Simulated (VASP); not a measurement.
# ZnCu: single point with PBE

The system is ZnCu.

```xyz
2
Lattice="2.8932 0.0000 0.0000 0.0000 2.8932 0.0000 0.0000 0.0000 2.8932" Properties=species:S:1:pos:R:3 pbc="T T T"
Zn    1.4466    1.4466    1.4466
Cu    0.0000    0.0000    0.0000
```

```yaml
Program: VASP 6.6.1
Task: single point
Functional: PBE
Potentials_or_basis: VASP PAW PBE potentials, release 64 (Zn, Cu)
Cutoff: 600 eV
k_mesh: 10 × 10 × 10
Occupations: gaussian, width 0.1 eV
Spin: no spin polarisation
```

```json
{"Pressure": "10.6 GPa", "Band gap on the k mesh": "zero (an odd number of electrons rules out a gap without spin polarisation)"}
```

Levels at points of the mesh, in eV from the Fermi level:
```tsv
k point	band 8	band 9	band 10	band 11	band 12	band 13	band 14	band 15	band 16	band 17
(0.00, 0.00, 0.00)	-3.88	-2.97	-2.97	-2.97	6.28	6.28	6.28	11.46	11.46	13.01
(0.50, 0.00, 0.00)	-4.03	-3.58	-3.58	-3.06	-2.20	12.05	12.05	12.66	12.66	13.65
(0.50, 0.50, 0.00)	-3.12	-3.12	-2.72	-2.20	-2.20	1.85	2.18	14.38	15.82	15.82
(0.50, 0.50, 0.50)	-4.68	-2.70	-2.70	4.11	4.33	4.33	4.33	4.54	4.54	4.54
```

It took 13 s on 1 thread of Intel(R) Xeon(R) Processor (Emerald Rapids), with other jobs on the host, peak memory 0.16 GiB.

Caveat: the cell stands under pressure.
